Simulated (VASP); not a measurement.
The system is ZnS.

```
Zn S
1.0
    10.71254    0.00000    0.00000
     0.00000   10.71254    0.00000
     0.00000    0.00000   10.71254
Zn S
32 32
Direct
  0.00000 0.00000 0.00000
  0.00000 0.00000 0.50000
  0.00000 0.50000 0.00000
  0.00000 0.50000 0.50000
  0.50000 0.00000 0.00000
  0.50000 0.00000 0.50000
  0.50000 0.50000 0.00000
  0.50000 0.50000 0.50000
  0.25000 0.25000 0.00000
  0.25000 0.25000 0.50000
  0.25000 0.75000 0.00000
  0.25000 0.75000 0.50000
  0.75000 0.25000 0.00000
  0.75000 0.25000 0.50000
  0.75000 0.75000 0.00000
  0.75000 0.75000 0.50000
  0.25000 0.00000 0.25000
  0.25000 0.00000 0.75000
  0.25000 0.50000 0.25000
  0.25000 0.50000 0.75000
  0.75000 0.00000 0.25000
  0.75000 0.00000 0.75000
  0.75000 0.50000 0.25000
  0.75000 0.50000 0.75000
  0.00000 0.25000 0.25000
  0.00000 0.25000 0.75000
  0.00000 0.75000 0.25000
  0.00000 0.75000 0.75000
  0.50000 0.25000 0.25000
  0.50000 0.25000 0.75000
  0.50000 0.75000 0.25000
  0.50000 0.75000 0.75000
  0.12500 0.12500 0.12500
  0.12500 0.12500 0.62500
  0.12500 0.62500 0.12500
  0.12500 0.62500 0.62500
  0.62500 0.12500 0.12500
  0.62500 0.12500 0.62500
  0.62500 0.62500 0.12500
  0.62500 0.62500 0.62500
  0.37500 0.37500 0.12500
  0.37500 0.37500 0.62500
  0.37500 0.87500 0.12500
  0.37500 0.87500 0.62500
  0.87500 0.37500 0.12500
  0.87500 0.37500 0.62500
  0.87500 0.87500 0.12500
  0.87500 0.87500 0.62500
  0.37500 0.12500 0.37500
  0.37500 0.12500 0.87500
  0.37500 0.62500 0.37500
  0.37500 0.62500 0.87500
  0.87500 0.12500 0.37500
  0.87500 0.12500 0.87500
  0.87500 0.62500 0.37500
  0.87500 0.62500 0.87500
  0.12500 0.37500 0.37500
  0.12500 0.37500 0.87500
  0.12500 0.87500 0.37500
  0.12500 0.87500 0.87500
  0.62500 0.37500 0.37500
  0.62500 0.37500 0.87500
  0.62500 0.87500 0.37500
  0.62500 0.87500 0.87500
```

Base run:

```yaml
Program: VASP 6.6.1
Functional: r2SCAN
Potentials_or_basis: VASP PAW PBE potentials, release 64 (Zn, S)
Cutoff: 520 eV
k_mesh: 1 × 1 × 1, shifted
Occupations: fermi-dirac, width 0.05 eV
Spin: no spin polarisation
```

Its results: band gap on the k mesh 3.74 eV; pressure 1.6 GPa.

Task: The run is repeated on the same cell with these changes: functional from r2SCAN to PBEsol; further incar settings from LREAL = Auto; ALGO = Normal; EDIFF = 1e-06; NBANDS = 326; ISYM = 0 to LREAL = Auto; ALGO = Normal; EDIFF = 1e-07; NBANDS = 326; ISYM = 0. What comes out?

Result: Band gap on the k mesh 3.09 eV; pressure 0.2 GPa.

Caveats: the PAW data sets were made with another functional, which shifts forces and pressure a little; a shifted mesh leaves out Γ, where band edges can lie.

A k mesh can miss the band edges.

Wall times with 64 atoms in the input: PBEsol single point, 9.4 min; r2SCAN single point, 12 min. They ran on one NVIDIA H100 GPU, with one MPI rank of AMD EPYC 7R13 (Zen 3). Launch command: `mpirun -np 1 vasp_std > vasp.out`. The times give a sense of scale, and aren't a controlled comparison. The hosts and some GPUs were shared with other jobs.
